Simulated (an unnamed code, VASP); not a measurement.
# One calculation of AlCu5, two programs

```
CELL_PARAMETERS angstrom
4.89421 0.00000 0.00000
-2.44711 4.23851 0.00000
0.00000 0.00000 4.42166
ATOMIC_POSITIONS crystal
Al 0.00000 0.00000 0.50000
Cu 0.66053 0.00000 0.00000
Cu 0.00000 0.66053 0.00000
Cu 0.33947 0.33947 0.00000
Cu 0.33333 0.66667 0.50000
Cu 0.66667 0.33333 0.50000
```

Change from the starting cell: species swapped into the Hf5Sc type (P-62m, No. 189).

Alike in both runs: task relaxation of cell and atoms; functional PBE; k mesh 6 × 6 × 4; occupations gaussian, width 0.1 eV; no spin polarisation.

|  | VASP | unnamed code |
| --- | --- | --- |
| version | VASP 6.6.1 | unnamed code |
| potentials or method | VASP PAW PBE potentials, release 64 (Al, Cu), cutoff 600 eV | scalar-relativistic, plane waves, PAW |
| valence electrons in the cell | 58 | 98 |

```csv
,VASP,unnamed code,unnamed code less VASP
"gap on the k mesh at the Fermi level, each at its own relaxed structure (eV)",none,none,-
relaxed volume (Å³/atom),12.36,12.32,-0.042
relaxed cell length with the largest relative difference (Å),4.246,4.238,-0.0084
```

A gap of «none» marks a metal or a gap that the smearing closes. VASP's potentials hold 58 valence electrons a cell and the unnamed code's 98, so a difference there can come from the potentials and not from the codes.

Noted on VASP's run: the volume moved by over 15 %.

Run times:

|  | VASP | unnamed code |
| --- | --- | --- |
| wall time | not given | 125 s |
| run on | 1 core | 1 thread |
| processor | Intel Xeon 6975P-C | Intel Xeon at 2.5 GHz (Skylake/Cascade Lake) |
| launch command | `mpirun -np 1 vasp_std > vasp.out` | `dft run input.yaml --threads 1 --pin off --max-ram 2560MiB --backend cpu --events-out ev --progress --plain --runs-dir out` |

Each time is that of a single run on a shared host, so it is rough. The unnamed code's time covers its whole relaxation, of 6 steps. The unnamed code was a development build. These times show the scale of the cost.
